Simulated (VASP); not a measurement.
MgI2, 3 atoms in the cell. Symmetry: P-3m1, No. 164, trigonal system. Conventional cell: a = 4.154 Å, b = 4.154 Å, c = 6.862 Å, α = 90.00°, β = 90.00°, γ = 120.00°. Within 3.8 Å of Mg (site symmetry -3m) lie 6 I at 2.92 Å. I (site symmetry 3m) has 3 Mg at 2.92 Å within 3.8 Å. 

- Program: VASP 6.6.1
- Task: relaxation of cell and atoms
- Functional: PBE
- Potentials or basis: VASP PAW PBE potentials, release 64 (Mg, I)
- Cutoff: 600 eV
- k mesh: 6 × 6 × 4
- Occupations: gaussian, width 0.02 eV
- Spin: no spin polarisation
- Dipole correction: no
- Further INCAR settings: ALGO = Normal; EDIFF = 1e-06; IBRION = 2; EDIFFG = -0.005; NSW = 100; ISIF = 3

Potentials or basis: VASP PAW PBE potentials, release 64 (Mg, I).

Run with:

```bash
$ cat potpaw_PBE.64/Mg/POTCAR potpaw_PBE.64/I/POTCAR > POTCAR
$ mpirun -np 1 vasp_std > vasp.out
```

Hardware: 1 thread of Intel(R) Xeon(R) Platinum 8275CL CPU @ 3.00GHz (Skylake/Cascade Lake), with other jobs on the host.

**Question.** Estimate the wall time of this run.

**Answer.** It took 7 min on 1 thread of Intel(R) Xeon(R) Platinum 8275CL CPU @ 3.00GHz (Skylake/Cascade Lake) (shared host), peak memory 0.29 GiB. Counts: scf iterations 183, k points 24, ion steps 27.
